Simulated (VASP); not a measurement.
# Ag in VASP: single point with PBE

Aim: the single point of Ag with PBE.

Everything below comes from runs of VASP 6.6.1. Logs are shortened: lines on timing, memory, paths and dates and some standing lists are left out, and cuts for length are marked.

## Step 1: The cell of the first run

The cell holds a sublattice, 1 atom: a = 3.330 Å, b = 3.330 Å, c = 3.330 Å, α = 90.00°, β = 90.00°, γ = 90.00°.

## Step 2: Single point, PBE

INCAR

```
PREC = Accurate ; ENCUT = 400
EDIFF = 1E-6 ; ISMEAR = 0
SIGMA = 0.1 ; LREAL = F
LASPH = T ; NELM = 120
ALGO = Normal ; ISIF = 2
LWAVE = F ; LCHARG = F
GGA = PE ; NBANDS = 12
GGA_COMPAT = F
```

KPOINTS

```
regular mesh
0
Gamma
  10 10 10
```

POSCAR

```
Ag
1.0
    3.3300000000      0.0000000000      0.0000000000
    0.0000000000      3.3300000000      0.0000000000
    0.0000000000      0.0000000000      3.3300000000
Ag
1
Direct
    0.0000000000      0.0000000000      0.0000000000
```

Potentials or basis: VASP PAW PBE potentials, release 64 (Ag).

The run is started by

```sh
$ cat potpaw_PBE.64/Ag/POTCAR > POTCAR
$ mpirun -np 1 vasp_std > vasp.out
```

OUTCAR:

```text
PREC = Accurate
   ENCUT = 400
   EDIFF = 1E-6
   ISMEAR = 0
   LREAL = F
   LASPH = T
   NELM = 120
   ISIF = 2
   GGA = PE

 ion  position               nearest neighbor table
   1  0.000  0.000  0.000-

  LATTYP: Found a simple cubic cell.
 ALAT       =     3.3300000000

  Lattice vectors:

 A1 = (   3.3300000000,   0.0000000000,   0.0000000000)
 A2 = (   0.0000000000,   3.3300000000,   0.0000000000)
 A3 = (   0.0000000000,   0.0000000000,   3.3300000000)

Analysis of symmetry for initial positions (statically):
=====================================================================
 Subroutine PRICEL returns:
 Original cell was already a primitive cell.

 Routine SETGRP: Setting up the symmetry group for a
 simple cubic supercell.

 Subroutine GETGRP returns: Found 48 space group operations
 (whereof 48 operations were pure point group operations)
 out of a pool of 48 trial point group operations.

The static configuration has the point symmetry O_h .

Analysis of symmetry for dynamics (positions and initial velocities):
=====================================================================
 Subroutine PRICEL returns:
 Original cell was already a primitive cell.

 Routine SETGRP: Setting up the symmetry group for a
 simple cubic supercell.

 Subroutine GETGRP returns: Found 48 space group operations
 (whereof 48 operations were pure point group operations)
 out of a pool of 48 trial point group operations.

The dynamic configuration has the point symmetry O_h .

 Subroutine INISYM returns: Found 48 space group operations
 (whereof 48 operations are pure point group operations),
 and found     1 'primitive' translations

----------------------------------------------------------------------------------------

                                     Primitive cell

  volume of cell :      36.9260

  direct lattice vectors                    reciprocal lattice vectors
     3.330000000  0.000000000  0.000000000     0.300300300  0.000000000  0.000000000
     0.000000000  3.330000000  0.000000000     0.000000000  0.300300300  0.000000000
     0.000000000  0.000000000  3.330000000     0.000000000  0.000000000  0.300300300

  length of vectors
     3.330000000  3.330000000  3.330000000     0.300300300  0.300300300  0.300300300

  position of ions in fractional coordinates (direct lattice)
     0.000000000  0.000000000  0.000000000

  ion indices of the primitive-cell ions
   primitive index   ion index
                 1           1

----------------------------------------------------------------------------------------

 KPOINTS: regular mesh

Automatic generation of k-mesh.
 Grid dimensions read from file:
 generate k-points for:   10   10   10

 Generating k-lattice:

  Cartesian coordinates                     Fractional coordinates (reciprocal lattice)
     0.030030030  0.000000000  0.000000000     0.100000000  0.000000000  0.000000000
     0.000000000  0.030030030  0.000000000     0.000000000  0.100000000  0.000000000
     0.000000000  0.000000000  0.030030030     0.000000000  0.000000000  0.100000000

  Length of vectors
     0.030030030  0.030030030  0.030030030

  Shift w.r.t. Gamma in fractional coordinates (k-lattice)
     0.000000000  0.000000000  0.000000000

 Subroutine IBZKPT returns following result:
 ===========================================

 Found     56 irreducible k-points:

 Following reciprocal coordinates:
            Coordinates               Weight
  0.000000  0.000000  0.000000      1.000000
  0.100000  0.000000  0.000000      6.000000
  0.200000  0.000000  0.000000      6.000000
  0.300000  0.000000  0.000000      6.000000
  0.400000  0.000000  0.000000      6.000000
  0.500000  0.000000  0.000000      3.000000
[... 16 lines left out ...]
  0.200000  0.100000  0.100000     24.000000
  0.300000  0.100000  0.100000     24.000000
 [... further k-points ...]
   k-points           NKPTS =     56   k-points in BZ     NKDIM =     56   number of bands    NBANDS=     12
   number of dos      NEDOS =    301   number of ions     NIONS =      1
   total plane-waves  NPLWV =  13824
   dimension x,y,z NGX =    24 NGY =   24 NGZ =   24
   dimension x,y,z NGXF=    48 NGYF=   48 NGZF=   48
   ions per type =               1
   NGX,Y,Z   is equivalent  to a cutoff of  11.98, 11.98, 11.98 a.u.
   NGXF,Y,Z  is equivalent  to a cutoff of  23.96, 23.96, 23.96 a.u.
 SYSTEM =  unknown system
   PREC   = accura    normal or accurate (medium, high low for compatibility)
   ISTART =      0    job   : 0-new  1-cont  2-samecut
   ICHARG =      2    charge: 1-file 2-atom 10-const
   ISPIN  =      1    spin polarized calculation?
   LNONCOLLINEAR =      F non collinear calculations
   LSORBIT =      F    spin-orbit coupling
   LASPH  =      T    aspherical Exc in radial PAW
   ENCUT  =  400.0 eV  29.40 Ry    5.42 a.u.   5.43  5.43  5.43*2*pi/ulx,y,z
   NELM   =    120;   NELMIN=  2; NELMDL= -5     # of ELM steps
   EDIFF  = 0.1E-05   stopping-criterion for ELM
   LREAL  =      F    real-space projection
   EDIFFG = 0.1E-04   stopping-criterion for IOM
   NSW    =      0    number of steps for IOM
   IBRION =     -1    ionic relax: 0-MD 1-quasi-New 2-CG
   NFREE  =      0    steps in history (QN), initial steepest desc. (CG)
   ISIF   =      2    stress and relaxation
   ISYM   =      2    0-nonsym 1-usesym 2-fastsym
   POTIM  = 0.5000    time-step for ionic-motion
   TEBEG  =    0.0;   TEEND  =   0.0 temperature during run
   PSTRESS=    0.0 pullay stress
   NELECT =      11.0000    total number of electrons
   NUPDOWN=      -1.0000    fix difference up-down
   EMIN   =  10.00;   EMAX   =-10.00  energy-range for DOS
   EFERMI =   0.00;   METHOD = LEGACY
   ISMEAR =     0;   SIGMA  =   0.10  broadening in eV -4-tet -1-fermi 0-gaus
   EFERMI_NEDOS =   21; number of points for ismear=-14 and -15
   IALGO  =     38    algorithm
   IMIX   =      4    mixing-type and parameters
     AMIX     =   0.40;   BMIX     =  1.00
     AMIX_MAG =   1.60;   BMIX_MAG =  1.00
  volume/ion in A,a.u.               =      36.93       249.19
  Fermi-wavevector in a.u.,A,eV,Ry     =   1.093356  2.066143 16.264769  1.195427
  Thomas-Fermi vector in A             =   2.229639
   LORBIT       =      0    0 simple, 1 ext, 2 COOP (PROOUT), +10 PAW based schemes
   GGA     = PE    functional components
   LHFCALC =     F    Hartree Fock is set to
   AEXX    =    0.0000 exact exchange contribution
   IVDW    =     0    specifies the selected vdW correction
   LEPSILON=     F    determine dielectric tensor
   LRPA    =     F    only Hartree local field effects (RPA)
 non-spin polarized calculation
 Gauss-broadening in eV      SIGMA  =   0.10
  energy-cutoff  :      400.00
  volume of cell :       36.93
 maximum number of plane-waves:       691
 NGX is ok and might be reduce to    24
   NGX = 11   NGY = 11   NGZ = 11

 number of electron      11.0000010 magnetization

 Free energy of the ion-electron system (eV)
  ---------------------------------------------------
  ext. energy  EPLUGINS =         0.00000000
  ---------------------------------------------------
  free energy    TOTEN  =        -1.68456244 eV

  energy without entropy =       -1.68209588  energy(sigma->0) =       -1.68332916

 E-fermi :   1.3975     XC(G=0):  -8.1325

 val. band max:        1.3962636861   @ k =   0.4000   0.3000   0.0000
 cond. band min:       1.4122601347   @ k =   0.5000   0.0000   0.0000
 fundamental gap:      0.0159964486
 Fermi energy:         1.3974887555

 k-point     1 :       0.0000    0.0000    0.0000
  band No.  band energies     occupation
      1      -2.6222      2.00000
      2      -2.6222      2.00000
      3      -2.4101      2.00000
      4      -1.5880      2.00000
      5      -1.5880      2.00000
      6      -1.5880      2.00000
      7      11.3653      0.00000
      8      11.3653      0.00000
      9      11.3653      0.00000
     10      14.4416      0.00000
     11      14.5995      0.00000
     12      14.5995      0.00000

 k-point     2 :       0.1000    0.0000    0.0000
  band No.  band energies     occupation
      1      -2.6132      2.00000
      2      -2.5768      2.00000
      3      -2.2546      2.00000
      4      -1.6191      2.00000
      5      -1.6191      2.00000
      6      -1.5853      2.00000
      7       9.8593      0.00000
      8      11.5461      0.00000
      9      11.5461      0.00000
     10      14.5616      0.00000
     11      14.6500      0.00000
     12      16.2536      0.00000

 k-point     3 :       0.2000    0.0000    0.0000
  band No.  band energies     occupation
      1      -2.5897      2.00000
      2      -2.4925      2.00000
      3      -1.7495      2.00000
      4      -1.6993      2.00000
      5      -1.6993      2.00000
      6      -1.5783      2.00000
      7       7.6032      0.00000
      8      12.0648      0.00000
      9      12.0648      0.00000
     10      14.7553      0.00000
     11      14.8009      0.00000
     12      19.0914      0.00000

 k-point     4 :       0.3000    0.0000    0.0000
  band No.  band energies     occupation
      1      -2.5603      2.00000
      2      -2.3996      2.00000
      3      -1.7955      2.00000
      4      -1.7955      2.00000
      5      -1.5698      2.00000
      6      -0.9038      2.00000
      7       5.4469      0.00000
      8      12.8467      0.00000
      9      12.8467      0.00000
     10      15.0429      0.00000
     11      15.0625      0.00000
     12      19.3542      0.00000

 k-point     5 :       0.4000    0.0000    0.0000
  band No.  band energies     occupation
      1      -2.5365      2.00000
      2      -2.3250      2.00000
      3      -1.8711      2.00000
      4      -1.8711      2.00000
      5      -1.5630      2.00000
      6       0.2483      2.00000
      7       3.5015      0.00000
      8      13.7199      0.00000
      9      13.7199      0.00000
     10      15.3241      0.00000
     11      15.4244      0.00000
     12      18.3817      0.00000
[... 228 lines left out ...]
      1      -2.5095      2.00000
      2      -2.3344      2.00000
      3      -1.8486      2.00000
      4      -1.8486      2.00000
      5      -1.3097      2.00000
      6       4.5725      0.00000
      7       4.6462      0.00000
      8       4.6462      0.00000
      9       8.3987      0.00000
     10      17.5012      0.00000
     11      17.9902      0.00000
     12      17.9902      0.00000

 k-point    22 :       0.1000    0.1000    0.1000
  band No.  band energies     occupation
      1      -2.5227      2.00000
      2      -2.5227      2.00000
      3      -2.0111      2.00000
      4      -1.6460      2.00000
      5      -1.6460      2.00000
      6      -1.6211      2.00000
      7      10.1591      0.00000
      8      10.1591      0.00000
      9      10.2167      0.00000
     10      16.3550      0.00000
     11      16.3550      0.00000
     12      16.4572      0.00000

 k-point    23 :       0.2000    0.1000    0.1000
  band No.  band energies     occupation
      1      -2.4995      2.00000
      2      -2.3983      2.00000
      3      -1.8349      2.00000
      4      -1.7307      2.00000
      5      -1.6448      2.00000
      6      -1.4051      2.00000
      7       7.9057      0.00000
      8      10.6318      0.00000
      9      10.6522      0.00000
     10      16.4494      0.00000
     11      16.6011      0.00000
     12      18.7380      0.00000

 k-point    24 :       0.3000    0.1000    0.1000
  band No.  band energies     occupation
      1      -2.4702      2.00000
      2      -2.2838      2.00000
      3      -1.8867      2.00000
      4      -1.8327      2.00000
      5      -1.6316      2.00000
      6      -0.6287      2.00000
      7       5.7451      0.00000
      8      11.3608      0.00000
      9      11.3697      0.00000
     10      16.1317      0.00000
     11      16.2851      0.00000
     12      18.3125      0.00000

 [... further k-points ...]

------------------------ aborting loop because EDIFF is reached ----------------------------------------

  FORCE on cell =-STRESS in cart. coord.  units (eV):
  Direction    XX          YY          ZZ          XY          YZ          ZX
  --------------------------------------------------------------------------------------
  -------------------------------------------------------------------------------------
  Total       -1.7033980     -1.7033980     -1.7033980      0.0000000      0.0000000     -0.0000000
  in kB      -73.9084372    -73.9084372    -73.9084372      0.0000000      0.0000000     -0.0000000
  external PRESSURE =     -73.9084372 kB  Pullay stress =       0.0000000 kB

 VOLUME and BASIS-vectors are now :
 -----------------------------------------------------------------------------
  energy-cutoff  :      400.00
  volume of cell :       36.93
      direct lattice vectors                 reciprocal lattice vectors
     3.330000000  0.000000000  0.000000000     0.300300300  0.000000000  0.000000000
     0.000000000  3.330000000  0.000000000     0.000000000  0.300300300  0.000000000
     0.000000000  0.000000000  3.330000000     0.000000000  0.000000000  0.300300300

 POSITION                                       TOTAL-FORCE (eV/Angst)
 -----------------------------------------------------------------------------------
      0.00000      0.00000      0.00000         0.000000      0.000000      0.000000
 -----------------------------------------------------------------------------------
    total drift:                                0.000000      0.000000      0.000000

  FREE ENERGIE OF THE ION-ELECTRON SYSTEM (eV)
  ---------------------------------------------------
  free  energy   TOTEN  =        -1.6845624378 eV

  energy  without entropy=       -1.6820958797  energy(sigma->0) =       -1.68332916
```

It took 26 s on 1 thread of AMD EPYC 7R13, shared host; peak memory 0.11 GiB.

Results:

| Item | Value |
| --- | --- |
| Free energy | -1.6846 eV |
| Pressure | -7.4 GPa |
